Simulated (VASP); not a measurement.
# CsCd15Se16 (a cell with a defect) in VASP: electric field gradients with PBE

Aim: the electric field gradients of CsCd15Se16 (a cell with a defect) with PBE.

All numbers are computed with VASP 6.6.1; they aren't measurements. Logs are shortened: lines on timing, memory, paths and dates and some standing lists are left out, and cuts for length are marked.

## Step 1: The cell of the first run

The cell holds a defect, 32 atoms: a = 8.600 Å, b = 8.600 Å, c = 14.040 Å, α = 90.00°, β = 90.00°, γ = 120.00°.

## Step 2: Electric field gradients, PBE

Contents of INCAR:

```
ALGO     = Normal         # electronic algorithm
EDIFF    = 1E-8           # SCF threshold, eV
ENCUT    = 520            # plane-wave cutoff, eV
GGA      = PE             # functional
ISIF     = 2              # what is computed and relaxed
ISMEAR   = -1             # smearing method
LASPH    = T              # aspherical terms in the spheres
LCHARG   = F              # write CHGCAR
LEFG     = T            
LREAL    = Auto         
LUSENCCL = F            
LWAVE    = F              # write WAVECAR
NBANDS   = 164            # bands
NELECT   = 286.0        
NELM     = 60             # most SCF steps
PREC     = Accurate       # precision mode
SIGMA    = 0.01           # smearing width, eV
```

Contents of KPOINTS:

```
k-points
0
Gamma
  3 3 2
```

Contents of POSCAR:

```
CsCd15Se16
1.0
    8.6000000000      0.0000000000      0.0000000000
   -4.3000000000      7.4478184726      0.0000000000
    0.0000000000      0.0000000000     14.0400000000
Cs Cd Se
1 15 16
Direct
    0.1666666666      0.3333333334      0.0000000000
    0.1666666666      0.3333333334      0.5000000000
    0.1666666666      0.8333333334      0.0000000000
    0.1666666666      0.8333333334      0.5000000000
    0.6666666666      0.3333333334      0.0000000000
    0.6666666666      0.3333333334      0.5000000000
    0.6666666666      0.8333333334      0.0000000000
    0.6666666666      0.8333333334      0.5000000000
    0.3333333334      0.1666666666      0.2500000000
    0.3333333334      0.1666666666      0.7500000000
    0.3333333334      0.6666666666      0.2500000000
    0.3333333334      0.6666666666      0.7500000000
    0.8333333334      0.1666666666      0.2500000000
    0.8333333334      0.1666666666      0.7500000000
    0.8333333334      0.6666666666      0.2500000000
    0.8333333334      0.6666666666      0.7500000000
    0.1666666666      0.3333333334      0.1925000000
    0.1666666666      0.3333333334      0.6925000000
    0.1666666666      0.8333333334      0.1925000000
    0.1666666666      0.8333333334      0.6925000000
    0.6666666666      0.3333333334      0.1925000000
    0.6666666666      0.3333333334      0.6925000000
    0.6666666666      0.8333333334      0.1925000000
    0.6666666666      0.8333333334      0.6925000000
    0.3333333334      0.1666666666      0.4425000000
    0.3333333334      0.1666666666      0.9425000000
    0.3333333334      0.6666666666      0.4425000000
    0.3333333334      0.6666666666      0.9425000000
    0.8333333334      0.1666666666      0.4425000000
    0.8333333334      0.1666666666      0.9425000000
    0.8333333334      0.6666666666      0.4425000000
    0.8333333334      0.6666666666      0.9425000000
```

Potentials or basis: VASP PAW PBE potentials, release 64 (Cs_sv, Cd, Se).

On the command line:

```console
> cat potpaw_PBE.64/Cs_sv/POTCAR potpaw_PBE.64/Cd/POTCAR potpaw_PBE.64/Se/POTCAR > POTCAR
> mpirun -np 1 vasp_std > vasp.out
```

OUTCAR:

```text
EDIFF = 1E-8
   ENCUT = 520
   GGA = PE
   ISIF = 2
   ISMEAR = -1
   LASPH = T
   LREAL = Auto
   NELECT = 286.0
   NELM = 60
   PREC = Accurate

 ion  position               nearest neighbor table
   1  0.167  0.333  0.000-  30 2.61  28 2.61  26 2.61  17 2.70
   2  0.167  0.333  0.500-  29 2.61  27 2.61  25 2.61  18 2.70
   3  0.167  0.833  0.000-  32 2.61  26 2.61  28 2.61  19 2.70
   4  0.167  0.833  0.500-  31 2.61  25 2.61  27 2.61  20 2.70
   5  0.667  0.333  0.000-  26 2.61  32 2.61  30 2.61  21 2.70
   6  0.667  0.333  0.500-  25 2.61  31 2.61  29 2.61  22 2.70
[... 24 lines left out ...]
  31  0.833  0.667  0.443-   4 2.61   6 2.61   8 2.61  15 2.70
  32  0.833  0.667  0.943-   3 2.61   5 2.61   7 2.61  16 2.70

  LATTYP: Found a hexagonal cell.
 ALAT       =     8.6000000000
 C/A-ratio  =     1.6325581395

  Lattice vectors:

 A1 = (   8.6000000000,   0.0000000000,   0.0000000000)
 A2 = (  -4.3000000000,   7.4478184726,   0.0000000000)
 A3 = (   0.0000000000,   0.0000000000,  14.0400000000)

Analysis of symmetry for initial positions (statically):
=====================================================================
 Subroutine PRICEL returns:
 Original cell was already a primitive cell.

 Routine SETGRP: Setting up the symmetry group for a
 hexagonal supercell.

 Subroutine GETGRP returns: Found  6 space group operations
 (whereof  2 operations were pure point group operations)
 out of a pool of 24 trial point group operations.

The static configuration has the point symmetry C_1h.
 The point group associated with its full space group is C_3v.

Analysis of symmetry for dynamics (positions and initial velocities):
=====================================================================
 Subroutine PRICEL returns:
 Original cell was already a primitive cell.

 Routine SETGRP: Setting up the symmetry group for a
 hexagonal supercell.

 Subroutine GETGRP returns: Found  6 space group operations
 (whereof  2 operations were pure point group operations)
 out of a pool of 24 trial point group operations.

[... 1142 lines left out ...]
    154       5.2014      0.00000
    155       5.2687      0.00000
 [bands above 155 left out]

------------------------ aborting loop because EDIFF is reached ----------------------------------------

  FORCE on cell =-STRESS in cart. coord.  units (eV):
  Direction    XX          YY          ZZ          XY          YZ          ZX
  --------------------------------------------------------------------------------------
  -------------------------------------------------------------------------------------
  Total       47.2641008     47.2641008     31.2217909     -0.0000000      0.0000000      0.0000000
  in kB       84.2068341     84.2068341     55.6254774     -0.0000000      0.0000000      0.0000000
  external PRESSURE =      74.6797152 kB  Pullay stress =       0.0000000 kB

 VOLUME and BASIS-vectors are now :
 -----------------------------------------------------------------------------
  energy-cutoff  :      520.00
  volume of cell :      899.28
      direct lattice vectors                 reciprocal lattice vectors
     8.600000000  0.000000000  0.000000000     0.116279070  0.067133752 -0.000000000
    -4.300000000  7.447818473  0.000000000     0.000000000  0.134267504  0.000000000
     0.000000000  0.000000000 14.040000000     0.000000000 -0.000000000  0.071225071

 POSITION                                       TOTAL-FORCE (eV/Angst)
 -----------------------------------------------------------------------------------
     -0.00000      2.48261      0.00000        -0.000000     -0.000000      0.824435
     -0.00000      2.48261      7.02000        -0.000000      0.000000      0.263339
     -2.15000      6.20652      0.00000         0.383615      0.221480     -0.071538
     -2.15000      6.20652      7.02000         0.019353      0.011173      0.382877
      4.30000      2.48261      0.00000         0.000000     -0.442960     -0.071538
      4.30000      2.48261      7.02000        -0.000000     -0.022347      0.382877
[... 24 lines left out ...]
      4.30000      4.96521      6.21270        -0.000000      0.000000     -0.316957
      4.30000      4.96521     13.23270        -0.000000     -0.000000     -0.246164
 -----------------------------------------------------------------------------------
    total drift:                               -0.000002     -0.000000      0.083647

  FREE ENERGIE OF THE ION-ELECTRON SYSTEM (eV)
  ---------------------------------------------------
  free  energy   TOTEN  =       -80.1402629758 eV

  energy  without entropy=      -80.1380359113  energy(sigma->0) =      -80.13914944

 Electric field gradients (V/A^2)
---------------------------------------------------------------------
 ion       V_xx      V_yy      V_zz      V_xy      V_xz      V_yz
---------------------------------------------------------------------
   1       6.335     6.336   -12.672     0.001     0.000    -0.000
   2     -15.886   -15.884    31.771     0.002     0.000    -0.000
   3     -22.731   -22.867    45.598     0.121    11.981     6.917
   4     -13.890   -14.524    28.414     0.552     0.588     0.340
   5     -22.938   -22.661    45.598     0.001     0.000   -13.835
   6     -14.843   -13.570    28.414     0.002     0.000    -0.679
[... 24 lines left out ...]
  31       9.624     9.623   -19.247    -0.000    -0.000     0.000
  32      -2.763    -2.763     5.526    -0.000    -0.000     0.000
---------------------------------------------------------------------

 Electric field gradients after diagonalization (V/A^2)
 (convention: |V_zz| > |V_xx| > |V_yy|)
----------------------------------------------------------------------
 ion       V_xx      V_yy      V_zz     asymmetry (V_yy - V_xx)/ V_zz
----------------------------------------------------------------------
   1       6.337     6.335   -12.672       0.000
   2     -15.887   -15.883    31.771       0.000
   3     -25.358   -22.938    48.296       0.050
   4     -14.843   -13.581    28.425       0.044
   5     -25.358   -22.938    48.296       0.050
   6     -14.843   -13.581    28.425       0.044
[... 24 lines left out ...]
  31       9.624     9.623   -19.247       0.000
  32      -2.763    -2.763     5.526       0.000
----------------------------------------------------------------------

           NMR quadrupolar parameters

 Cq : quadrupolar parameter    Cq=e*Q*V_zz/h
 eta: asymmetry parameters     (V_yy - V_xx)/ V_zz
 Q  : nuclear electric quadrupole moment in mb (millibarn)
----------------------------------------------------------------------
 ion       Cq(MHz)       eta       Q (mb)
----------------------------------------------------------------------
   1      -0.031       0.000       1.000
   2       0.077       0.000       1.000
   3       0.117       0.050       1.000
   4       0.069       0.044       1.000
   5       0.117       0.050       1.000
   6       0.069       0.044       1.000
[... 24 lines left out ...]
  31      -0.047       0.000       1.000
  32       0.013       0.000       1.000
----------------------------------------------------------------------
```

OSZICAR:

```text
N       E                     dE             d eps       ncg     rms          rms(c)
DAV:   1     0.212442678212E+04    0.21244E+04   -0.13484E+05  1976   0.158E+03
DAV:   2     0.811578163328E+02   -0.20433E+04   -0.19875E+04  2176   0.378E+02
DAV:   3    -0.851130329702E+02   -0.16627E+03   -0.16513E+03  2232   0.101E+02
[... 12 lines left out ...]
DAV:  16    -0.801402626187E+02   -0.19662E-05   -0.69566E-06  2208   0.589E-03    0.231E-03
DAV:  17    -0.801402626385E+02   -0.19807E-07   -0.12004E-06  2208   0.301E-03    0.180E-03
DAV:  18    -0.801402629029E+02   -0.26443E-06   -0.18317E-07  2128   0.100E-03    0.102E-03
DAV:  19    -0.801402629420E+02   -0.39148E-07   -0.99269E-08  1768   0.949E-04    0.477E-04
DAV:  20    -0.801402629817E+02   -0.39619E-07   -0.20089E-08  1536   0.315E-04    0.241E-04
DAV:  21    -0.801402629758E+02    0.58262E-08   -0.25078E-09  1200   0.137E-04
   1 F= -.80140263E+02 E0= -.80139149E+02  d E =-.222706E-02
```

Run time: 3.9 min. Hardware: 1 × NVIDIA H100 80GB with 1 thread of Intel Xeon Platinum 8481C at 2.70GHz (Sapphire Rapids), shared host; peak memory 2 GiB.

Results:

| Property | Result |
| --- | --- |
| Free energy | -80.1403 eV |
| Largest force | 4.429 eV/Å |
| Largest electric field gradient by atom | Cs -12.7; Cd +31.8, +48.3, +28.4, +37.8, +19.9, +36.7, +30.3 (each value once); Se -199.8, -9.1, -25.4, -15.3, -28.7, -195.8, -19.2, +5.5 (each value once) V/Å² |

Forces on the atoms (eV/Å):
```
Cs   0.000  0.000  0.824
Cd   0.000  0.000  0.263
Cd   0.384  0.221 -0.072
Cd   0.019  0.011  0.383
Cd   0.000 -0.443 -0.072
Cd   0.000 -0.022  0.383
Cd  -0.384  0.221 -0.072
Cd  -0.019  0.011  0.383
Cd  -0.216  0.125  0.260
Cd   0.151 -0.087  0.645
Cd   0.000 -0.249  0.260
Cd   0.000  0.174  0.645
Cd   0.216  0.125  0.260
Cd  -0.151 -0.087  0.645
Cd   0.000  0.000  0.250
Cd   0.000  0.000  0.334
Se   0.000  0.000  3.375
Se   0.000  0.000 -0.366
Se  -0.027 -0.016 -0.219
Se  -0.057 -0.033 -0.468
Se   0.000  0.031 -0.219
Se   0.000  0.066 -0.468
Se   0.027 -0.016 -0.219
Se   0.057 -0.033 -0.468
Se   0.045 -0.026 -0.211
Se   3.546 -2.047 -1.690
Se   0.000  0.052 -0.211
Se   0.000  4.094 -1.690
Se  -0.045 -0.026 -0.211
Se  -3.546 -2.047 -1.690
Se   0.000  0.000 -0.317
Se   0.000  0.000 -0.246
```

Electric field gradients, principal values (V/Å²):
```csv
atom,least,middle,greatest (by size)
1 Cs,6.335,6.337,-12.672
2 Cd,-15.883,-15.887,31.771
3 Cd,-22.938,-25.358,48.296
4 Cd,-13.581,-14.843,28.425
5 Cd,-22.938,-25.358,48.296
6 Cd,-13.581,-14.843,28.425
7 Cd,-22.935,-25.361,48.296
8 Cd,-13.584,-14.840,28.425
9 Cd,-11.013,-26.836,37.849
10 Cd,-7.930,-12.014,19.944
11 Cd,-11.016,-26.833,37.849
12 Cd,-7.933,-12.011,19.944
13 Cd,-11.016,-26.833,37.849
14 Cd,-7.933,-12.011,19.944
15 Cd,-18.361,-18.365,36.725
16 Cd,-15.125,-15.129,30.254
17 Se,99.912,99.913,-199.825
18 Se,4.551,4.552,-9.102
19 Se,7.614,17.781,-25.396
20 Se,4.229,11.030,-15.259
21 Se,7.614,17.781,-25.396
22 Se,4.229,11.030,-15.259
23 Se,7.614,17.782,-25.396
24 Se,4.229,11.030,-15.259
25 Se,12.511,16.211,-28.723
26 Se,95.086,100.705,-195.790
27 Se,12.511,16.212,-28.723
28 Se,95.087,100.705,-195.791
29 Se,12.511,16.212,-28.723
30 Se,95.087,100.705,-195.791
31 Se,9.623,9.624,-19.247
32 Se,-2.763,-2.763,5.526
```

Caveat: the cell carries a net charge on a neutralising background, which shifts energy and pressure; the cell is charged against a uniform background, so pressure and absolute levels hang on convention; without QUAD_EFG the Cq values of the log hold for a quadrupole moment of 1 mb, not for the nuclei.
